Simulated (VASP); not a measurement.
# Be (Fmmm) in VASP: a series of runs, part 2 of 2

VASP 6.6.1. Earlier steps stand in the parts before.

### Step 3. Single point, PBEsol

File INCAR:

```
ALGO = Fast ; EDIFF = 1E-7
ENCUT = 520 ; GGA = PS
ISIF = 2 ; ISMEAR = 0
LASPH = True ; LCHARG = True
LELF = True ; LREAL = False
LVHAR = True ; LWAVE = False
NBANDS = 9 ; NELM = 60
PREC = Accurate ; SIGMA = 0.1
```

File KPOINTS:

```
k-points
0
Gamma
  28 28 28
```

File POSCAR:

```
Be
1.0
    0.0000000000      1.8098547743      4.2779457204
    1.1349803878      0.0000000000      4.2779457204
    1.1349803878      1.8098547743      0.0000000000
Be
2
Direct
    0.8581368263      0.8581368263      0.1418631737
    0.1418631737      0.1418631737      0.8581368263
```

Potentials or basis: VASP PAW PBE potentials, release 64 (Be).

Launch:

```bash
> cat potpaw_PBE.64/Be/POTCAR > POTCAR
> mpirun -np 1 vasp_std > vasp.out
```

OUTCAR:

```text
EDIFF = 1E-7
   ENCUT = 520
   GGA = PS
   ISIF = 2
   ISMEAR = 0
   LASPH = True
   LREAL = False
   NELM = 60
   PREC = Accurate

 ion  position               nearest neighbor table
   1  0.858  0.858  0.142-   2 2.17   2 2.17
   2  0.142  0.142  0.858-   1 2.17   1 2.17

  LATTYP: Found a face centered orthorhombic cell.
 ALAT       =     2.2699607756
 B/A-ratio  =     1.5946132583
 C/A-ratio  =     3.7691803016

  Lattice vectors:

 A1 = (   0.0000000000,   1.8098547743,   4.2779457204)
 A2 = (   1.1349803878,   0.0000000000,   4.2779457204)
 A3 = (   1.1349803878,   1.8098547743,   0.0000000000)

Analysis of symmetry for initial positions (statically):
=====================================================================
 Subroutine PRICEL returns:
 Original cell was already a primitive cell.

 Routine SETGRP: Setting up the symmetry group for a
 face centered orthorhombic supercell.

 Subroutine GETGRP returns: Found  8 space group operations
 (whereof  8 operations were pure point group operations)
 out of a pool of  8 trial point group operations.

The static configuration has the point symmetry D_2h.

Analysis of symmetry for dynamics (positions and initial velocities):
=====================================================================
 Subroutine PRICEL returns:
 Original cell was already a primitive cell.

 Routine SETGRP: Setting up the symmetry group for a
 face centered orthorhombic supercell.

 Subroutine GETGRP returns: Found  8 space group operations
 (whereof  8 operations were pure point group operations)
 out of a pool of  8 trial point group operations.

The dynamic configuration has the point symmetry D_2h.

 Subroutine INISYM returns: Found  8 space group operations
 (whereof  8 operations are pure point group operations),
 and found     1 'primitive' translations

----------------------------------------------------------------------------------------

                                     Primitive cell

  volume of cell :      17.5751

  direct lattice vectors                    reciprocal lattice vectors
     0.000000000  1.809854774  4.277945720    -0.440536247  0.276265260  0.116878528
     1.134980388  0.000000000  4.277945720     0.440536247 -0.276265260  0.116878528
     1.134980388  1.809854774  0.000000000     0.440536247  0.276265260 -0.116878528

  length of vectors
     4.645039708  4.425946234  2.136294639     0.532968356  0.532968356  0.532968356

  position of ions in fractional coordinates (direct lattice)
     0.858136826  0.858136826  0.141863174
     0.141863174  0.141863174  0.858136826

  ion indices of the primitive-cell ions
   primitive index   ion index
                 1           1
                 2           2

----------------------------------------------------------------------------------------

 KPOINTS: k-points

Automatic generation of k-mesh.
 Grid dimensions read from file:
 generate k-points for:   28   28   28

 Generating k-lattice:

  Cartesian coordinates                     Fractional coordinates (reciprocal lattice)
    -0.015733437  0.009866616  0.004174233     0.035714286  0.000000000  0.000000000
     0.015733437 -0.009866616  0.004174233    -0.000000000  0.035714286 -0.000000000
     0.015733437  0.009866616 -0.004174233     0.000000000  0.000000000  0.035714286

  Length of vectors
     0.019034584  0.019034584  0.019034584

  Shift w.r.t. Gamma in fractional coordinates (k-lattice)
     0.000000000  0.000000000  0.000000000

 Subroutine IBZKPT returns following result:
 ===========================================

 Found   3060 irreducible k-points:

 Following reciprocal coordinates:
            Coordinates               Weight
  0.000000  0.000000  0.000000      1.000000
  0.035714  0.000000  0.000000      8.000000
  0.071429  0.000000  0.000000      8.000000
  0.107143 -0.000000  0.000000      8.000000
  0.142857  0.000000  0.000000      8.000000
  0.178571  0.000000  0.000000      8.000000
[... 16 lines left out ...]
  0.285714  0.035714  0.000000      8.000000
  0.321429  0.035714  0.000000      8.000000
 [... further k-points ...]
   k-points           NKPTS =   3060   k-points in BZ     NKDIM =   3060   number of bands    NBANDS=      9
   number of dos      NEDOS =    301   number of ions     NIONS =      2
   total plane-waves  NPLWV =  20736
   dimension x,y,z NGX =    36 NGY =   36 NGZ =   16
   dimension x,y,z NGXF=    72 NGYF=   72 NGZF=   32
   ions per type =               2
   NGX,Y,Z   is equivalent  to a cutoff of  12.88, 13.52, 12.45 a.u.
   NGXF,Y,Z  is equivalent  to a cutoff of  25.77, 27.04, 24.90 a.u.
 SYSTEM =  unknown system
   PREC   = accura    normal or accurate (medium, high low for compatibility)
   ISTART =      0    job   : 0-new  1-cont  2-samecut
   ICHARG =      2    charge: 1-file 2-atom 10-const
   ISPIN  =      1    spin polarized calculation?
   LNONCOLLINEAR =      F non collinear calculations
   LSORBIT =      F    spin-orbit coupling
   LASPH  =      T    aspherical Exc in radial PAW
   ENCUT  =  520.0 eV  38.22 Ry    6.18 a.u.   8.64  8.23  3.97*2*pi/ulx,y,z
   NELM   =     60;   NELMIN=  2; NELMDL= -5     # of ELM steps
   EDIFF  = 0.1E-06   stopping-criterion for ELM
   LREAL  =      F    real-space projection
   EDIFFG = 0.1E-05   stopping-criterion for IOM
   NSW    =      0    number of steps for IOM
   IBRION =     -1    ionic relax: 0-MD 1-quasi-New 2-CG
   NFREE  =      0    steps in history (QN), initial steepest desc. (CG)
   ISIF   =      2    stress and relaxation
   ISYM   =      2    0-nonsym 1-usesym 2-fastsym
   POTIM  = 0.5000    time-step for ionic-motion
   TEBEG  =    0.0;   TEEND  =   0.0 temperature during run
   PSTRESS=    0.0 pullay stress
   NELECT =       4.0000    total number of electrons
   NUPDOWN=      -1.0000    fix difference up-down
   EMIN   =  10.00;   EMAX   =-10.00  energy-range for DOS
   EFERMI =   0.00;   METHOD = LEGACY
   ISMEAR =     0;   SIGMA  =   0.10  broadening in eV -4-tet -1-fermi 0-gaus
   EFERMI_NEDOS =   21; number of points for ismear=-14 and -15
   IALGO  =     68    algorithm
   IMIX   =      4    mixing-type and parameters
     AMIX     =   0.40;   BMIX     =  1.00
     AMIX_MAG =   1.60;   BMIX_MAG =  1.00
  volume/ion in A,a.u.               =       8.79        59.30
  Fermi-wavevector in a.u.,A,eV,Ry     =   0.999530  1.888837 13.593032  0.999060
  Thomas-Fermi vector in A             =   2.131826
   LORBIT       =      0    0 simple, 1 ext, 2 COOP (PROOUT), +10 PAW based schemes
   GGA     = PS    functional components
   LHFCALC =     F    Hartree Fock is set to
   AEXX    =    0.0000 exact exchange contribution
   IVDW    =     0    specifies the selected vdW correction
   LEPSILON=     F    determine dielectric tensor
   LRPA    =     F    only Hartree local field effects (RPA)
 non-spin polarized calculation
 RMM-DIIS sequential band-by-band and
 Gauss-broadening in eV      SIGMA  =   0.10
  energy-cutoff  :      520.00
  volume of cell :       17.58
 maximum number of plane-waves:       492
   NGX = 17   NGY = 17   NGZ =  7

 number of electron       4.0000000 magnetization

 Free energy of the ion-electron system (eV)
  ---------------------------------------------------
  ext. energy  EPLUGINS =         0.00000000
  ---------------------------------------------------
  free energy    TOTEN  =        -7.31552061 eV

  energy without entropy =       -7.31365695  energy(sigma->0) =       -7.31458878

 E-fermi :   5.7659     XC(G=0): -10.2129

 val. band max:        5.7647850450   @ k =  -0.2857   0.2143   0.3929
 cond. band min:       5.7678276932   @ k =  -0.0357   0.3929   0.3929
 fundamental gap:      0.0030426482
 Fermi energy:         5.7659267381

 k-point     1 :       0.0000    0.0000    0.0000
  band No.  band energies     occupation
      1      -4.7248      2.00000
      2       0.6838      2.00000
      3       3.5126      2.00000
      4      20.1223      0.00000
      5      23.7803      0.00000
      6      25.7677      0.00000
      7      26.0025      0.00000
      8      26.1953      0.00000
      9      26.6152      0.00000

 k-point     2 :       0.0357    0.0000    0.0000
  band No.  band energies     occupation
      1      -4.6848      2.00000
      2       0.7172      2.00000
      3       3.5567      2.00000
      4      20.1167      0.00000
      5      23.6049      0.00000
      6      25.1878      0.00000
      7      25.9168      0.00000
      8      26.2890      0.00000
      9      26.5843      0.00000
[... 253 lines left out ...]
 k-point    24 :       0.3214    0.0357    0.0000
  band No.  band energies     occupation
      1      -2.1180      2.00000
      2       2.2442      2.00000
      3       6.7470      0.00000
      4      13.9854      0.00000
      5      16.2773      0.00000
      6      20.0430      0.00000
      7      21.7381      0.00000
      8      22.4478      0.00000
      9      25.4039      0.00000

 [... further k-points ...]
[... 5 lines left out ...]
  --------------------------------------------------------------------------------------
  -------------------------------------------------------------------------------------
  Total        0.0461469      0.0423196      0.0187745      0.0000000      0.0000000      0.0000000
  in kB        4.2068335      3.8579340      1.7115225      0.0000000      0.0000000      0.0000000
  external PRESSURE =       3.2587633 kB  Pullay stress =       0.0000000 kB

 VOLUME and BASIS-vectors are now :
 -----------------------------------------------------------------------------
  energy-cutoff  :      520.00
  volume of cell :       17.58
      direct lattice vectors                 reciprocal lattice vectors
     0.000000000  1.809854774  4.277945720    -0.440536247  0.276265260  0.116878528
     1.134980388  0.000000000  4.277945720     0.440536247 -0.276265260  0.116878528
     1.134980388  1.809854774  0.000000000     0.440536247  0.276265260 -0.116878528

 POSITION                                       TOTAL-FORCE (eV/Angst)
 -----------------------------------------------------------------------------------
      1.13498      1.80985      7.34213         0.000000      0.000000      0.014019
      1.13498      1.80985      1.21377         0.000000      0.000000     -0.014019
 -----------------------------------------------------------------------------------
    total drift:                               -0.000000      0.000000     -0.000000

  FREE ENERGIE OF THE ION-ELECTRON SYSTEM (eV)
  ---------------------------------------------------
  free  energy   TOTEN  =        -7.3155206107 eV

  energy  without entropy=       -7.3136569482  energy(sigma->0) =       -7.31458878
```

Run time: 3.4 min. Hardware: 1 thread of Intel Xeon 6975P-C (Granite Rapids), shared host; peak memory 0.5 GiB.

Results:

```
Free energy            : -7.3155 eV
Pressure               : 0.3 GPa
Largest force          : 0.014 eV/Å
Band gap on the k mesh : zero (bands 2 and 3 overlap by 4.41 eV)
```

Forces on the atoms (eV/Å):
```
Be   0.000  0.000  0.014
Be   0.000  0.000 -0.014
```

Levels at points of the mesh, in eV from the Fermi level:
```csv
k point,band 1,band 2,band 3,band 4,band 5,band 6
"(0.00, 0.00, 0.00)",-10.49,-5.08,-2.25,14.36,18.01,20.00
"(0.50, 0.00, 0.00)",-3.75,-2.63,1.73,4.46,7.66,10.38
"(0.50, 0.50, 0.00)",-9.51,-8.12,3.33,6.62,17.39,20.07
"(0.50, 0.00, 0.50)",-3.80,1.47,1.78,4.07,8.81,9.86
"(0.00, 0.50, 0.50)",-2.78,-0.79,1.88,3.07,10.06,12.84
```

Caveat: the PAW data sets were made with another functional, which shifts forces and pressure a little.

The gap in the log of VASP goes by the Fermi energy; the results here count the filled bands.